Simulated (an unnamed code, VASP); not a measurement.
# Ta3S4: VASP beside the unnamed code

The input INCAR:

```
  ALGO = Normal
  EDIFF = 1E-7
  EDIFFG = -0.04
  ENCUT = 600
  GGA = PE
  IBRION = 2
  ISIF = 3
  ISMEAR = 0
  LASPH = T
  LCHARG = F
  LREAL = F
  LWAVE = F
  NELM = 60
  NSW = 90
  PREC = Accurate
  SIGMA = 0.1
```

File KPOINTS:

```
k-points
0
Gamma
  6 6 4
```

File POSCAR:

```
Ta3S4
1.0
    6.5361404160     -1.7026440865      0.0000000000
    6.5361404160      1.7026440865      0.0000000000
   -2.6360271418      0.0000000000      5.4870481172
Ta S
3 4
Direct
    0.7440000000      0.7440000000      0.6970000000
    0.2560000000      0.2560000000      0.3030000000
    0.0000000000      0.0000000000      0.0000000000
    0.1130000000      0.1130000000      0.4530000000
    0.8870000000      0.8870000000      0.5470000000
    0.6400000000      0.6400000000      0.9720000000
    0.3600000000      0.3600000000      0.0280000000
```

Input for the unnamed code:

```yaml
crystal:
  lattice:
    - [6.536140416, -1.7026440865, 0.0]
    - [6.536140416, 1.7026440865, 0.0]
    - [-2.6360271418, 0.0, 5.4870481172]
  atoms:
    - { symbol: Ta, position: [0.744, 0.744, 0.697] }
    - { symbol: Ta, position: [0.256, 0.256, 0.303] }
    - { symbol: Ta, position: [0.0, 0.0, 0.0] }
    - { symbol: S, position: [0.113, 0.113, 0.453] }
    - { symbol: S, position: [0.887, 0.887, 0.547] }
    - { symbol: S, position: [0.64, 0.64, 0.972] }
    - { symbol: S, position: [0.36, 0.36, 0.028] }
basis:
  ecutwfc: 420
kpoints:
  mp_grid: { grid: [6, 6, 4] }
hamiltonian:
  xc: pbe
scf:
  occupations: { method: gaussian, width: 0.1 }
  lower_state_search: "off"
output:
  forces: true
  stress: true
  eigenvalues: true
relax:
  adjacent_minimum: "off"
  f_tol: 0.04
  max_steps: 70
  cell: { stress_tol: 0.4 }
```

Alike in both runs: task relaxation of cell and atoms; functional PBE; k mesh 6 × 6 × 4; occupations gaussian, width 0.1 eV; no spin polarisation.

|  | VASP | unnamed code |
| --- | --- | --- |
| version | VASP 6.6.1 | unnamed code |
| potentials or method | VASP PAW PBE potentials, release 64 (Ta_pv, S) | scalar-relativistic, plane waves, PAW |
| plane-wave cutoff (eV) | 600 | 420 |
| valence electrons in the cell | 57 | 63 |

The unnamed code gave:

```
gap on the k mesh at the Fermi level, each at its own relaxed structure (eV)  : none
relaxed volume (Å³/atom)                                                      : 17.50
relaxed length of the cell vector where the two differ most in proportion (Å) : 6.084
```

Problem. Which values does VASP return?

Solution. gap on the k mesh at the Fermi level, each at its own relaxed structure (eV): none; relaxed volume (Å³/atom): 17.49; relaxed length of the cell vector where the two differ most in proportion (Å): 6.076.

A gap of «none» marks a metal or a gap that the smearing closes. VASP's potentials hold 57 valence electrons a cell and the unnamed code's 63, so a difference there can come from the potentials and not from the codes.

Spin-orbit coupling is off throughout.

How long it took:

|  | VASP | unnamed code |
| --- | --- | --- |
| wall time | not given | 154 s |
| run on | 1 core | 1 thread |
| processor | Intel Xeon 6975P-C (Granite Rapids) | Intel Xeon at 2.5 GHz (Skylake/Cascade Lake) |
| launch command | `mpirun -np 1 vasp_std > vasp.out` | `dft run input.yaml --threads 1 --pin off --max-ram 2560MiB --backend cpu --events-out ev --progress --plain --runs-dir out` |

Each run was timed once on a host shared with other jobs, which can slow it. The unnamed code's time covers its whole relaxation, of 5 steps. The unnamed code was a development build. These times show the scale of the cost.
